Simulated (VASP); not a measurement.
Write the native input for VASP 6.6.1 that does the following.

- Task: single point
- Functional: PBE
- Potentials or basis: VASP PAW PBE potentials, release 64 (Co_sv, Pt_sv_GW, O)
- Cutoff: 700 eV
- k mesh: 12 × 12 × 2
- Occupations: gaussian, width 0.1 eV
- Spin: no spin polarisation
- Dipole correction: no
- Further INCAR settings: ALGO = Normal; EDIFF = 1e-06; NBANDS = 82

The structure of CoPtO2 lies in POSCAR:

```
CoPtO2
1.0
    2.8547899568      0.0000000000      0.0000000000
   -1.4273949784      2.4723206250      0.0000000000
    0.0000000000      0.0000000000     17.8832540069
Co Pt O
3 3 6
Direct
    0.6666666667      0.3333333333      0.8333333333
    0.3333333333      0.6666666667      0.1666666667
    0.0000000000      0.0000000000      0.5000000000
    0.0000000000      0.0000000000      0.0000000000
    0.6666666667      0.3333333333      0.3333333333
    0.3333333333      0.6666666667      0.6666666667
    0.0000000000      0.0000000000      0.8876528272
    0.3333333333      0.6666666667      0.7790138394
    0.6666666667      0.3333333333      0.2209861606
    0.0000000000      0.0000000000      0.1123471728
    0.3333333333      0.6666666667      0.5543194939
    0.6666666667      0.3333333333      0.4456805061
```

The input as run:

INCAR

```
SYSTEM = CoPtO2
ALGO = Normal
EDIFF = 1E-6
ENCUT = 700
GGA = PE
GGA_COMPAT = .FALSE.
ISIF = 2
ISMEAR = 0
LASPH = .TRUE.
LCHARG = .FALSE.
LREAL = .FALSE.
LWAVE = .FALSE.
NBANDS = 82
NELM = 120
PREC = Accurate
SIGMA = 0.1
```

KPOINTS

```
k-points
0
G
  12 12 2
  0 0 0
```

Potentials or basis: VASP PAW PBE potentials, release 64 (Co_sv, Pt_sv_GW, O).

Command:

```bash
$ cat potpaw_PBE.64/Co_sv/POTCAR potpaw_PBE.64/Pt_sv_GW/POTCAR potpaw_PBE.64/O/POTCAR > POTCAR
$ mpirun -np 1 vasp_std > vasp.out
```

It gave:

```
Pressure               : -0.3 GPa
Largest force          : 0.058 eV/Å
Band gap on the k mesh : zero (an odd number of electrons rules out a gap without spin polarisation)
```

Caveat: spin-orbit coupling is left out, which moves the levels of the heavy elements; an odd number of electrons without spin polarisation forces a metal; a magnetic or distorted state may lie lower; the run has no spin polarisation; semilocal functionals often make such compounds metallic where correlation or magnetic order opens a gap, which also shifts bond lengths.

Wall time 14 min on 1 thread of AMD EPYC 9R45 96-Core Processor (Zen 5), on a shared host, peak memory 0.64 GiB.
